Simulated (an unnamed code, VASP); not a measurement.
**AlGaAs2: VASP beside the unnamed code**

The input POSCAR:

```
AlGaAs2
1.0
   -4.0118111769      0.0000000000      0.0000000000
   -2.0059055884     -3.4743303944      0.0000000000
    0.0000000000     -0.0000000001     20.6507510418
Al Ga As
3 3 6
Direct
    0.6666666667      0.6666666667      0.0986163345
    0.0000000000      1.0000000000      0.7330000752
    0.3333333333      0.3333333333      0.4158082048
    0.6666666667      0.6666666667      0.5748874846
    1.0000000000      0.0000000000      0.2576956142
    0.3333333333      0.3333333333      0.8920793550
    0.6666666667      0.6666666667      0.2177157445
    1.0000000000      0.0000000000      0.8520994852
    0.3333333333      0.3333333333      0.5349076149
    0.6666666667      0.6666666667      0.6938526026
    1.0000000000      0.0000000000      0.3766607322
    0.3333333333      0.3333333333      0.0594688619
```

File INCAR.step1:

```
SYSTEM = AlGaAs2
PREC = Accurate
ENCUT = 550
ISMEAR = 0
SIGMA = 0.05
LREAL = .False.
LASPH = .True.
NELM = 120
NBANDS = 51
GGA = PE
ALGO = Normal
EDIFF = 1E-5
LWAVE = .True.
LCHARG = .False.
GGA_COMPAT = .False.
```

INCAR.step2

```
SYSTEM = AlGaAs2
PREC = Accurate
ENCUT = 550
EDIFF = 1E-6
ISMEAR = 0
SIGMA = 0.05
LREAL = .False.
LASPH = .True.
NELM = 120
ALGO = Normal
ISIF = 2
LWAVE = .False.
LCHARG = .False.
METAGGA = R2SCAN
LMIXTAU = .True.
NBANDS = 51
ISTART = 1
GGA_COMPAT = .False.
```

File KPOINTS:

```
Automatic mesh
0
Gamma
  8 8 2
  0 0 0
```

Input for the unnamed code:

```yaml
crystal:
  lattice:
    - [-4.0118111769, 0.0, 0.0]
    - [-2.0059055884, -3.4743303944, 0.0]
    - [0.0, -1.0e-10, 20.6507510418]
  atoms:
    - { symbol: Al, position: [0.6666666667, 0.6666666667, 0.0986163345] }
    - { symbol: Al, position: [0.0, 1.0, 0.7330000752] }
    - { symbol: Al, position: [0.3333333333, 0.3333333333, 0.4158082048] }
    - { symbol: Ga, position: [0.6666666667, 0.6666666667, 0.5748874846] }
    - { symbol: Ga, position: [1.0, 0.0, 0.2576956142] }
    - { symbol: Ga, position: [0.3333333333, 0.3333333333, 0.892079355] }
    - { symbol: As, position: [0.6666666667, 0.6666666667, 0.2177157445] }
    - { symbol: As, position: [1.0, 0.0, 0.8520994852] }
    - { symbol: As, position: [0.3333333333, 0.3333333333, 0.5349076149] }
    - { symbol: As, position: [0.6666666667, 0.6666666667, 0.6938526026] }
    - { symbol: As, position: [1.0, 0.0, 0.3766607322] }
    - { symbol: As, position: [0.3333333333, 0.3333333333, 0.0594688619] }
basis:
  ecutwfc: 500
kpoints:
  mp_grid: { grid: [8, 8, 2] }
hamiltonian:
  xc: r2scan
scf:
  occupations: { method: gaussian, width: 0.05 }
output:
  forces: true
  stress: true
  eigenvalues: true
  write_density: true
  write_potential: true
  elf: true
  volumetric_format: npy
```

Alike in both runs: task single point; functional r2SCAN; k mesh 8 × 8 × 2; occupations gaussian, width 0.05 eV; no spin polarisation.

```csv
,VASP,unnamed code
version,VASP 6.6.1,unnamed code
potentials or method,"VASP PAW PBE potentials, release 64 (Al, Ga_d, As), cutoff 550 eV","scalar-relativistic, plane waves, PAW"
valence electrons in the cell,78,138
```

The unnamed code gave:

* gap on the k mesh at the Fermi level (eV): 0.42
* least direct gap on the mesh (eV): 0.44
* pressure (GPa): -0.9
* traceless stress, the component that is largest in VASP (GPa): -1.35
* rms of the force components (eV/Å): 0.271

Question: Which values does VASP return?

Answer: gap on the k mesh at the Fermi level (eV): 0.42; least direct gap on the mesh (eV): 0.43; pressure (GPa): -0.9; traceless stress, the component that is largest in VASP (GPa): -1.36; rms of the force components (eV/Å): 0.269.

VASP's potentials were made for PBE, not for r2SCAN. Atom by atom the forces differ by 0.007 eV/Å (rms over components). With one functional, cell and mesh, what is left measures potentials, basis and numerics. VASP's potentials hold 78 valence electrons a cell and the unnamed code's 138, so a difference there can come from the potentials and not from the codes.

Cost of the runs:

|  | VASP | unnamed code |
| --- | --- | --- |
| wall time | not given | 29 s |
| run on | 1 core | 2 threads |
| processor | Intel Xeon 8259CL | Intel Xeon 6975P-C (Granite Rapids) |
| launch command | `mpirun -np 1 vasp_std > vasp.out` | `dft run input.yaml --threads 2 --pin off --max-ram 5120MiB --backend cpu --events-out ev --progress --plain --runs-dir out` |

Each time is that of a single run on a shared host, so it is rough. A run may also have computed things that aren't shown. The unnamed code was a development build. These times show the scale of the cost.
